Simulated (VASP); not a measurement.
ZrB2:

```
Zr B
1.0
     1.61007    2.71775   -3.61588
    -1.66457    2.72534   -0.01855
     1.65062    2.69342    3.61516
Zr B
2 4
Direct
  0.01772 0.95644 0.02709
  0.51638 0.96066 0.51670
  0.42407 0.36099 0.89869
  0.90216 0.35639 0.40986
  0.10277 0.62164 0.58979
  0.61838 0.63181 0.08685
```

| Property | Result |
| --- | --- |
| Program | VASP 6.6.1 |
| Task | relaxation of cell and atoms |
| Functional | PBE |
| Potentials or basis | VASP PAW PBE potentials, release 64 (Zr_sv, B) |
| Cutoff | 500 eV |
| k mesh | 4 × 6 × 4, shifted |
| Occupations | fermi-dirac, width 0.1087 eV |
| Spin | no spin polarisation |

At the start: pressure -5.7 GPa; volume 10.78 Å³/atom.

**Question.** Where does the relaxation end?

**Answer.** Over 12 steps the energy falls by 127.5 meV/atom and the volume is 10.29 Å³/atom (-4.6 %); space group P1 (No. 1, to 0.1 Å) before, P6/mmm (No. 191, to 0.1 Å).

The path:
```csv
step,energy change (eV),largest force (eV/Å),pressure (GPa),volume (Å³)
1,0.0000,2.2604,-5.69,64.69
2,-0.6714,0.9077,2.85,61.12
3,-0.6762,0.7611,4.11,60.78
4,-0.7379,0.5344,-2.44,62.41
5,-0.7539,0.3157,-0.64,61.89
6,-0.7628,0.1100,0.61,61.58
7,-0.7629,0.1258,0.49,61.61
8,-0.7644,0.0488,-0.31,61.82
9,-0.7644,0.0496,-0.26,61.81
10,-0.7647,0.0162,0.14,61.70
11,-0.7647,0.0171,0.11,61.71
12,-0.7648,0.0047,-0.02,61.74
```

Final structure:
```yaml
crystal:
  lattice:
    - [1.58428, 2.74721, -3.54020]
    - [-1.58865, 2.75102, -0.00013]
    - [1.58389, 2.74607, 3.53942]
  atoms:
    - { symbol: Zr, position: [0.01362, 0.98131, 0.00480] }
    - { symbol: Zr, position: [0.51357, 0.98131, 0.50487] }
    - { symbol: B, position: [0.43016, 0.31479, 0.92163] }
    - { symbol: B, position: [0.93015, 0.31478, 0.42164] }
    - { symbol: B, position: [0.09698, 0.64787, 0.58802] }
    - { symbol: B, position: [0.59699, 0.64789, 0.08800] }
```

Caveat: the k points lie up to 0.38 Å⁻¹ apart in the final cell, too coarse for converged energies and pressures of a metal.

Run time: the PBE cell relaxation behind this (6 atoms in its input) needed 6.4 min of wall time on one MPI rank of Intel Xeon (Emerald Rapids). The command was `mpirun -np 1 vasp_std > vasp.out`. The host was shared with other jobs, which can slow a run.
